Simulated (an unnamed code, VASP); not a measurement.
**Hf2Mo: VASP beside the unnamed code**

INCAR

```
ALGO = Normal
EDIFF = 1E-6
EDIFFG = -0.04
ENCUT = 600
GGA = PE
IBRION = 2
ISIF = 3
ISMEAR = 0
LASPH = T
LCHARG = F
LREAL = F
LWAVE = F
NELM = 100
NSW = 90
PREC = Accurate
SIGMA = 0.1
```

KPOINTS

```
k-points
0
Gamma
  6 6 6
```

The input POSCAR:

```
Hf2Mo
1.0
    4.3416908804      0.0000000000      0.0000000000
   -2.1708454402      3.7600145979      0.0000000000
    0.0000000000      0.0000000000      3.0537899343
Hf Mo
2 1
Direct
    0.3333333333      0.6666666667      0.5000000000
    0.6666666667      0.3333333333      0.5000000000
    0.0000000000      0.0000000000      0.0000000000
```

Input for the unnamed code:

```yaml
crystal:
  lattice:
    - [4.3416908804, 0.0, 0.0]
    - [-2.1708454402, 3.7600145979, 0.0]
    - [0.0, 0.0, 3.0537899343]
  atoms:
    - { symbol: Hf, position: [0.3333333333, 0.6666666667, 0.5] }
    - { symbol: Hf, position: [0.6666666667, 0.3333333333, 0.5] }
    - { symbol: Mo, position: [0.0, 0.0, 0.0] }
basis:
  ecutwfc: 420
kpoints:
  mp_grid: { grid: [6, 6, 6] }
hamiltonian:
  xc: pbe
scf:
  occupations: { method: gaussian, width: 0.1 }
  lower_state_search: "off"
output:
  forces: true
  stress: true
  eigenvalues: true
relax:
  adjacent_minimum: "off"
  f_tol: 0.04
  max_steps: 70
  cell: { stress_tol: 0.4 }
```

Alike in both runs: task relaxation of cell and atoms; functional PBE; k mesh 6 × 6 × 6; occupations gaussian, width 0.1 eV; no spin polarisation.

```csv
,VASP,unnamed code
version,VASP 6.6.1,unnamed code
potentials or method,"VASP PAW PBE potentials, release 64 (Hf_pv, Mo_sv), cutoff 600 eV","scalar-relativistic, plane waves, PAW"
valence electrons in the cell,34,66
```

```csv
,VASP,unnamed code,unnamed code less VASP
"gap on the k mesh at the Fermi level, each at its own relaxed structure (eV)",none,none,-
relaxed volume (Å³/atom),19.36,19.44,+0.074
relaxed cell length with the largest relative difference (Å),2.837,2.841,+0.0039
```

A gap of «none» marks a metal or a gap that the smearing closes. VASP's potentials hold 34 valence electrons a cell and the unnamed code's 66, so a difference there can come from the potentials and not from the codes.

Neither program's run includes spin-orbit coupling. Noted on VASP's run: the volume moved by over 15 %.

How long it took:

|  | VASP | unnamed code |
| --- | --- | --- |
| wall time | not given | 32 s |
| run on | 1 core | 1 thread |
| processor | Intel Xeon 6975P-C (Granite Rapids) | Arm Neoverse V1 |
| launch command | `mpirun -np 1 vasp_std > vasp.out` | `dft run input.yaml --threads 1 --pin off --max-ram 2560MiB --backend cpu --events-out ev --progress --plain --runs-dir out` |

Each time is that of a single run on a shared host, so it is rough. The unnamed code's time covers its whole relaxation, of 7 steps. The unnamed code was a development build. These times show the scale of the cost.
